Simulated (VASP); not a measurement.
Input of a VASP 6.6.1 run:

File INCAR:

```
ALGO = Normal ; EDIFF = 1E-6
ENCUT = 500 ; GGA = PE
GGA_COMPAT = F ; ISIF = 2
ISMEAR = 0 ; LASPH = T
LCHARG = F ; LMAXMIX = 6
LREAL = F ; LWAVE = F
NBANDS = 29 ; NELM = 200
PREC = Accurate ; SIGMA = 0.2
```

KPOINTS

```
k-points
0
Gamma
  3 3 4
```

File POSCAR:

```
Ho4S
1.0
    6.5242504338      0.0000000000      0.0000000000
    0.0000000000      6.5242504338      0.0000000000
    0.0000000000      0.0000000000      3.3213786577
Ho S
4 1
Direct
    0.7489704147      0.7489704147      0.4898152879
    0.2510295853      0.2510295853      0.4898152879
    0.2510295853      0.7489704147      0.4898152879
    0.7489704147      0.2510295853      0.4898152879
    0.5000000000      0.5000000000     -0.0103237016
```

Potentials or basis: VASP PAW PBE potentials, release 64 (Ho_3, S), 4f in core.

Command:

```console
$ cat potpaw_PBE.64/Ho_3/POTCAR potpaw_PBE.64/S/POTCAR > POTCAR
$ mpirun -np 1 vasp_std > vasp.out
```

**Question.** Estimate the band gap on the k mesh.

**Answer.** Zero (bands 21 and 22 overlap by 0.94 eV).

**Question.** Estimate the pressure.

**Answer.** 0.4 GPa.

**Question.** Predict the largest force.

**Answer.** 0.073 eV/Å.

Stress tensor (GPa, compression positive):
```
0.45 0.00 0.00
0.00 0.45 0.00
0.00 0.00 0.27
```

Caveat: the k points lie up to 0.47 Å⁻¹ apart, too coarse for converged energies and pressures of a metal; spin-orbit coupling is left out, which moves the levels of the heavy elements; the 4f electrons are frozen in the core, so they carry no moment and show no levels; the run has no spin polarisation. Spin polarisation is off, so any magnetic state and its effect on volume and gap are missing.

The PBE single point behind this (5 atoms in its input) took 33 s of wall time on one MPI rank of Intel Xeon Platinum 8175M (Skylake/Cascade Lake). The host was shared with other jobs, which can slow a run.
